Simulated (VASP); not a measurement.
Here is a VASP 6.6.1 calculation.

The input INCAR:

```
ALGO = Normal ; EDIFF = 1E-6
ENCUT = 500 ; GGA_COMPAT = False
ISIF = 2 ; ISMEAR = 0
LASPH = True ; LCHARG = False
LREAL = False ; LWAVE = False
NBANDS = 14 ; NELM = 120
PREC = Accurate ; SIGMA = 0.01
```

File KPOINTS:

```
k-points
0
Gamma
  4 4 4
```

File POSCAR:

```
NaI
1.0
    4.0405366932      0.0000000000      0.0000000000
    0.0000000000      4.0405366932      0.0000000000
    0.0000000000      0.0000000000      4.0405366932
Na I
1 1
Direct
    0.0000000000      0.0000000000      0.0000000000
    0.5000000000      0.5000000000      0.5000000000
```

Potentials or basis: VASP PAW LDA potentials, release 64 (Na_pv, I).

Run with:

```console
$ cat potpaw_LDA.64/Na_pv/POTCAR potpaw_LDA.64/I/POTCAR > POTCAR
$ mpirun -np 1 vasp_std > vasp.out
```

Question: Estimate the band gap on the k mesh.

Answer: 2.03 eV (least direct gap 2.58 eV).

Question: Estimate the pressure.

Answer: -1.5 GPa.

Caveat: spin-orbit coupling is left out, which moves the levels of the heavy elements. A k mesh can miss the band edges.

The LDA single point behind this (2 atoms in its input) took 3.2 s on one MPI rank of AMD EPYC 9R45 (Zen 5). The host was shared with other jobs.
